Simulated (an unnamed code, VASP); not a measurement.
## Pt in VASP and in the unnamed code

File POSCAR:

```
Pt
1.0
    2.8986988966      0.0000000000      0.0000000000
   -1.4493494483      2.5103468823      0.0000000000
    0.0000000000      0.0000000000      4.6723306500
Pt
2
Direct
    0.6666666667      0.3333333333      0.7500000000
    0.3333333333      0.6666666667      0.2500000000
```

The input INCAR.step1:

```
PREC = Accurate
ENCUT = 520
ISMEAR = 0
SIGMA = 0.15
LREAL = F
LASPH = T
NELM = 60
NBANDS = 17
GGA = PE
ALGO = Normal
EDIFF = 1E-4
LWAVE = T
LCHARG = F
```

INCAR.step2

```
PREC = Accurate
ENCUT = 520
EDIFF = 1E-6
ISMEAR = 0
SIGMA = 0.15
LREAL = F
LASPH = T
NELM = 60
ALGO = Normal
ISIF = 2
LWAVE = F
LCHARG = F
METAGGA = R2SCAN
LMIXTAU = T
NBANDS = 17
ISTART = 1
```

File KPOINTS:

```
regular mesh
0
Gamma
  18 18 10
```

Input for the unnamed code:

```yaml
crystal:
  lattice:
    - [2.8986988966, 0.0, 0.0]
    - [-1.4493494483, 2.5103468823, 0.0]
    - [0.0, 0.0, 4.67233065]
  atoms:
    - { symbol: Pt, position: [0.6666666667, 0.3333333333, 0.75] }
    - { symbol: Pt, position: [0.3333333333, 0.6666666667, 0.25] }
basis:
  ecutwfc: 500
kpoints:
  mp_grid: { grid: [18, 18, 10] }
hamiltonian:
  xc: r2scan
scf:
  occupations: { method: gaussian, width: 0.15 }
output:
  forces: true
  stress: true
  eigenvalues: true
```

Change from the starting cell: strain +0.050 along x and y, -0.025 along z, atoms carried along.

Alike in both runs: task single point; functional r2SCAN; k mesh 18 × 18 × 10; occupations gaussian, width 0.15 eV; no spin polarisation.

|  | VASP | unnamed code |
| --- | --- | --- |
| version | VASP 6.6.1 | unnamed code |
| potentials or method | VASP PAW PBE potentials, release 64 (Pt) | scalar-relativistic, plane waves, PAW |
| plane-wave cutoff (eV) | 520 | 500 |
| valence electrons in the cell | 20 | 36 |

|  | VASP | unnamed code | unnamed code less VASP |
| --- | --- | --- | --- |
| gap on the k mesh at the Fermi level (eV) | none | none | - |
| pressure (GPa) | -19.6 | -19.9 | -0.30 |
| traceless stress, the component that is largest in VASP (GPa) | 4.79 | 4.81 | +0.017 |

VASP's potentials were made for PBE, not for r2SCAN. A gap of «none» marks a metal or a gap that the smearing closes. With one functional, cell and mesh, what is left measures potentials, basis and numerics. VASP's potentials hold 20 valence electrons a cell and the unnamed code's 36, so a difference there can come from the potentials and not from the codes.

Spin-orbit coupling is off throughout.

How long it took:

|  | VASP | unnamed code |
| --- | --- | --- |
| wall time | not given | 29 s |
| run on | 1 core | 1 thread |
| processor | AMD EPYC 9R45 (Zen 5) | Intel Xeon at 2.5 GHz (Skylake/Cascade Lake) |
| launch command | `mpirun -np 1 vasp_std > vasp.out` | `dft run input.yaml --threads 1 --pin off --max-ram 2560MiB --backend cpu --events-out ev --progress --plain --runs-dir out` |

Each run was timed once on a host shared with other jobs, which can slow it. A time includes anything else that the run computed. The unnamed code was a development build. These times show the scale of the cost.
